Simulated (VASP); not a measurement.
Input of a VASP 6.6.1 run:

Contents of INCAR:

```
SYSTEM = ZnCd2S3
PREC     = Accurate       ! precision mode
ENCUT    = 520            ! plane-wave cutoff, eV
EDIFF    = 1E-6           ! SCF threshold, eV
ISMEAR   = 0              ! smearing method
SIGMA    = 0.1            ! smearing width, eV
LREAL    = .False.        ! projectors in reciprocal space
LASPH    = .True.         ! aspherical terms in the spheres
NELM     = 80             ! most SCF steps
ALGO     = Normal         ! electronic algorithm
ISIF     = 2              ! what is computed and relaxed
LWAVE    = .False.        ! write WAVECAR
LCHARG   = .False.        ! write CHGCAR
GGA      = PE             ! functional
NBANDS   = 66             ! bands
```

KPOINTS

```
regular mesh
0
Gamma
  6 6 1
  0 0 0
```

File POSCAR:

```
ZnCd2S3
1.0
    4.0655441102      0.0000000030      0.0000000000
   -2.0327720576      3.5208644781      0.0000000000
    0.0000000000      0.0000000000     20.1354845562
Zn Cd S
2 4 6
Direct
    0.3333333333      0.6666666667      0.0014835603
    0.6666666667      0.3333333333      0.5014835603
    0.3333333333      0.6666666667      0.3400432159
    0.3333333333      0.6666666667      0.6655586050
    0.6666666667      0.3333333333      0.1655586050
    0.6666666667      0.3333333333      0.8400432159
    0.3333333333      0.6666666667      0.1183919723
    0.3333333333      0.6666666667      0.4672739367
    0.3333333333      0.6666666667      0.7922486999
    0.6666666667      0.3333333333      0.2922486999
    0.6666666667      0.3333333333      0.6183919723
    0.6666666667      0.3333333333      0.9672739367
```

Potentials or basis: VASP PAW PBE potentials, release 64 (Zn, Cd, S).

The run is started by

```console
$ cat potpaw_PBE.64/Zn/POTCAR potpaw_PBE.64/Cd/POTCAR potpaw_PBE.64/S/POTCAR > POTCAR
$ mpirun -np 1 vasp_std > vasp.out
```

Task: Predict the largest force.

Result: 0.011 eV/Å.

Task: Estimate the pressure.

Result: 0.3 GPa.

Task: Predict the band gap on the k mesh.

Result: 1.22 eV.

Forces in eV/Å, atoms in the order of the input:
```
Zn   0.000  0.000  0.006
Zn   0.000  0.000  0.006
Cd   0.000  0.000  0.002
Cd   0.000  0.000 -0.004
Cd   0.000  0.000 -0.004
Cd   0.000  0.000  0.002
S    0.000  0.000 -0.011
S    0.000  0.000  0.003
S    0.000  0.000  0.004
S    0.000  0.000  0.004
S    0.000  0.000 -0.011
S    0.000  0.000  0.003
```

Cost: the PBE single point behind this (12 atoms in its input) took 4 min on one MPI rank of virtual AMD Turin. The host was shared with other jobs.
